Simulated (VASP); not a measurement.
A run of VASP 6.6.1 is set up as follows.

The input INCAR:

```
PREC = Accurate
ENCUT = 500
EDIFF = 1E-6
ISMEAR = 0
SIGMA = 0.02
LREAL = False
LASPH = True
NELM = 120
ALGO = Normal
ISIF = 2
LWAVE = False
LCHARG = False
GGA = PE
NBANDS = 26
GGA_COMPAT = False
```

File KPOINTS:

```
Automatic mesh
0
Gamma
  8 8 6
```

Contents of POSCAR:

```
ZnS
1.0
    3.8492409128      0.0000000000      0.0000000000
    0.0000000000      3.8492409128      0.0000000000
    0.0000000000      0.0000000000      5.4436487253
Zn S
2 2
Direct
    0.0000000000      0.0000000000      0.0000000000
    0.5000000000      0.5000000000      0.5000000000
    0.0000000000      0.5000000000      0.2500000000
    0.5000000000      0.0000000000      0.7500000000
```

Potentials or basis: VASP PAW PBE potentials, release 64 (Zn, S).

Command:

```bash
$ cat potpaw_PBE.64/Zn/POTCAR potpaw_PBE.64/S/POTCAR > POTCAR
$ mpirun -np 1 vasp_std > vasp.out
```

Q: What does it give for the band gap on the k mesh?

A: 2.02 eV.

Q: What does it give for the pressure?

A: 0.1 GPa.

Run time: the PBE single point behind this (4 atoms in its input) took 1.8 min of wall time on one MPI rank of Intel Xeon 8481C. The host was shared with other jobs.
